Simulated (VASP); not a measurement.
Wanted: the native input for a VASP 6.6.1 run.

- Task: single point
- Functional: PBE
- Potentials or basis: VASP PAW PBE potentials, release 64 (Mg, S)
- Cutoff: 600 eV
- k mesh: 8 × 8 × 8
- Occupations: gaussian, width 0.05 eV
- Spin: no spin polarisation
- Dipole correction: no
- Further INCAR settings: ALGO = Normal; EDIFF = 1e-06; NBANDS = 11

The structure of MgS lies in POSCAR:

```
MgS
1.0
    0.0000000000      2.6666912500      2.6666912500
    2.6666912500      0.0000000000      2.6666912500
    2.6666912500      2.6666912500      0.0000000000
Mg S
1 1
Direct
    0.0000000000      0.0000000000      0.0000000000
    0.5000000000      0.5000000000      0.5000000000
```

This cell differs from its parent crystal: strain +0.025 along x and y, +0.025 along z.

One way to write it, as run:

INCAR

```
SYSTEM = MgS
PREC = Accurate
ENCUT = 600
EDIFF = 1E-6
ISMEAR = 0
SIGMA = 0.05
LREAL = .FALSE.
LASPH = .TRUE.
NELM = 120
ALGO = Normal
ISIF = 2
LWAVE = .FALSE.
LCHARG = .FALSE.
GGA = PE
NBANDS = 11
GGA_COMPAT = .FALSE.
```

KPOINTS

```
regular mesh
0
G
  8 8 8
  0 0 0
```

Potentials or basis: VASP PAW PBE potentials, release 64 (Mg, S).

The run is started by

```sh
$ cat potpaw_PBE.64/Mg/POTCAR potpaw_PBE.64/S/POTCAR > POTCAR
$ mpirun -np 1 vasp_std > vasp.out
```

It gave:

The pressure is -4.1 GPa and the band gap on the k mesh is 2.61 eV (least direct gap 3.15 eV).

Caveat: the cell differs from its parent crystal (strain +0.025 along x and y, +0.025 along z); the cell stands under tension.

It used 13 s of CPU time on 1 thread of Intel Xeon 8259CL, on a shared host.
